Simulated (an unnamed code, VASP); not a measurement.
**Te2W in VASP and in the unnamed code**

File INCAR:

```
SYSTEM = Te2W
PREC = Accurate ; ENCUT = 400
EDIFF = 1E-6 ; ISMEAR = 0
SIGMA = 0.05 ; LREAL = .FALSE.
LASPH = .TRUE. ; NELM = 120
ALGO = Normal ; ISIF = 2
LWAVE = .FALSE. ; LCHARG = .TRUE.
LDIPOL = .TRUE. ; IDIPOL = 3
DIPOL = 0.5 0.5 0.530 ; GGA = PE
IVDW = 12 ; LELF = .TRUE.
LVHAR = .TRUE. ; LVACPOTAV = .TRUE.
NBANDS = 20 ; GGA_COMPAT = .FALSE.
NELMDL = -8
```

Contents of KPOINTS:

```
Automatic mesh
0
G
  9 9 1
  0 0 0
```

The input POSCAR:

```
Te2W
1.0
    3.5870749767      0.0000000000      0.0000000000
   -1.7935374884      3.1064980551      0.0000000000
    0.0000000000      0.0000000000     24.5340952159
W Te
1 2
Direct
    0.6666666667      1.3333333333      0.5302821316
    0.3333333333      0.6666666667      0.6046318434
    0.3333333333      0.6666666667      0.4559324198
```

Input for the unnamed code:

```yaml
crystal:
  lattice:
    - [3.5870749767, 0.0, 0.0]
    - [-1.7935374884, 3.1064980551, 0.0]
    - [0.0, 0.0, 24.5340952159]
  atoms:
    - { symbol: W, position: [0.6666666667, 1.3333333333, 0.5302821316] }
    - { symbol: Te, position: [0.3333333333, 0.6666666667, 0.6046318434] }
    - { symbol: Te, position: [0.3333333333, 0.6666666667, 0.4559324198] }
basis:
  ecutwfc: 420
kpoints:
  mp_grid: { grid: [9, 9, 1] }
hamiltonian:
  xc: pbe
  pseudopotentials: { kind: paw, paw: { folder: soft_1 } }
  dispersion: d3bj
scf:
  occupations: { method: gaussian, width: 0.05 }
output:
  forces: true
  eigenvalues: true
efield:
  axis: 3
  dipole_correction: true
  ramp_width: 0.04
```

Alike in both runs: task single point; functional PBE; dispersion D3(BJ); k mesh 9 × 9 × 1; occupations gaussian, width 0.05 eV; no spin polarisation.

|  | VASP | unnamed code |
| --- | --- | --- |
| version | VASP 6.6.1 | unnamed code |
| potentials or method | VASP PAW PBE potentials, release 64 (W_sv, Te) | scalar-relativistic, plane waves, PAW |
| plane-wave cutoff (eV) | 400 | 420 |
| valence electrons in the cell | 26 | 46 |

|  | VASP | unnamed code | unnamed code less VASP |
| --- | --- | --- | --- |
| gap on the k mesh at the Fermi level (eV) | 1.01 | 1.01 | +0.004 |
| least direct gap on the mesh (eV) | 1.01 | 1.01 | +0.004 |
| rms of the force components (eV/Å) | 0.192 | 0.200 | +0.0073 |

Atom by atom the forces differ by 0.007 eV/Å (rms over components). VASP's potentials hold 26 valence electrons a cell and the unnamed code's 46, so a difference there can come from the potentials and not from the codes.

Spin-orbit coupling is off throughout.

Time and hardware:

- unnamed code: 9.8 s of wall time on 1 thread of an Arm Neoverse V2, started by `dft run input.yaml --threads 1 --pin off --max-ram 3072MiB --backend cpu --events-out ev --progress --plain --runs-dir out`.

Each run was timed once on a host shared with other jobs, which can slow it. A run may also have computed things that aren't shown. The unnamed code was a development build.
